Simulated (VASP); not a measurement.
A run of VASP 6.6.1 is set up as follows.

INCAR

```
PREC = Accurate
ENCUT = 500
EDIFF = 1E-6
ISMEAR = 0
SIGMA = 0.2
LREAL = False
LASPH = True
NELM = 120
ALGO = Normal
ISIF = 2
LWAVE = False
LCHARG = False
GGA = PE
NBANDS = 29
GGA_COMPAT = False
```

The input KPOINTS:

```
regular mesh
0
Gamma
  5 5 2
```

File POSCAR:

```
AlIn2B2As
1.0
    3.7785591571     -0.0000000029      0.0000000000
   -1.8892795760      3.2723282213      0.0000000000
    0.0000000000      0.0000000000     10.6031202669
Al In B As
1 2 2 1
Direct
    0.0000000000      0.0000000000      0.0000000000
    0.3333333333      0.6666666667      0.2846181398
    0.3333333333      0.6666666667      0.7153818602
    0.3333333333      0.6666666667      0.5000000000
    0.6666666667      0.3333333333      0.5000000000
    0.6666666667      0.3333333333      0.0000000000
```

Potentials or basis: VASP PAW PBE potentials, release 64 (Al, In_d, B, As).

Launch:

```sh
$ cat potpaw_PBE.64/Al/POTCAR potpaw_PBE.64/In_d/POTCAR potpaw_PBE.64/B/POTCAR potpaw_PBE.64/As/POTCAR > POTCAR
$ mpirun -np 1 vasp_std > vasp.out
```

(1) What does it give for the band gap on the k mesh?

(2) Predict the largest force.

(3) Predict the pressure.

Results:

(1) zero (bands 20 and 21 overlap by 0.71 eV).

(2) 0.027 eV/Å.

(3) 0.1 GPa.

Caveat: the k points lie up to 0.38 Å⁻¹ apart, too coarse for converged energies and pressures of a metal; semilocal functionals underestimate gaps, and a narrow one can read as zero; spin-orbit coupling is left out, which moves the levels of the heavy elements.

The PBE single point behind this (6 atoms in its input) took 44 s (wall time) on one MPI rank of Intel Xeon (Emerald Rapids). The host was shared, so the time is rough.
